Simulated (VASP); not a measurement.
Sc:

```
CELL_PARAMETERS angstrom
4.40405 -2.50027 0.00000
4.40405 2.50027 0.00000
-0.00348 0.00000 3.20072
ATOMIC_POSITIONS crystal
Sc 0.33323 0.33323 0.99511
Sc 0.00000 0.00000 0.50000
Sc 0.66677 0.66677 0.00489
```

* Program: VASP 6.6.1
* Task: relaxation of cell and atoms
* Functional: PBE
* Potentials or basis: VASP PAW PBE potentials, release 64 (Sc_sv)
* Cutoff: 500 eV
* k mesh: 8 × 8 × 12
* Occupations: gaussian, width 0.1 eV
* Spin: no spin polarisation

At the start: pressure 2.3 GPa; volume 23.50 Å³/atom.

Problem. How do energy, volume and symmetry change on relaxing?

Solution. Over 8 steps the energy falls by 7.8 meV/atom and the volume is 24.48 Å³/atom (+4.2 %); space group Cmmm (No. 65, to 0.1 Å) before, P6/mmm (No. 191, to 0.1 Å).

The path:
```tsv
step	energy change (eV)	largest force (eV/Å)	pressure (GPa)	volume (Å³)
1	0.0000	0.0512	2.35	70.49
2	-0.0216	0.0258	-0.44	74.06
3	-0.0222	0.0290	-0.05	73.50
4	-0.0228	0.0212	-0.02	73.47
5	-0.0231	0.0247	0.00	73.44
6	-0.0231	0.0262	0.00	73.44
7	-0.0232	0.0220	0.00	73.44
8	-0.0233	0.0165	0.00	73.44
```

Final structure:
```yaml
crystal:
  lattice:
    - [4.43200, -2.56126, 0.00271]
    - [4.43200, 2.56126, 0.00271]
    - [-0.00153, 0.00000, 3.23463]
  atoms:
    - { symbol: Sc, position: [0.33342, 0.33342, 0.99719] }
    - { symbol: Sc, position: [0.00000, 0.00000, 0.50000] }
    - { symbol: Sc, position: [0.66658, 0.66658, 0.00281] }
```

Cost: the PBE cell relaxation behind this (3 atoms in its input) took 42 min of wall time on one MPI rank of AMD EPYC 9755. Command: `mpirun -np 1 vasp_std > vasp.out`. The host was shared with other jobs.
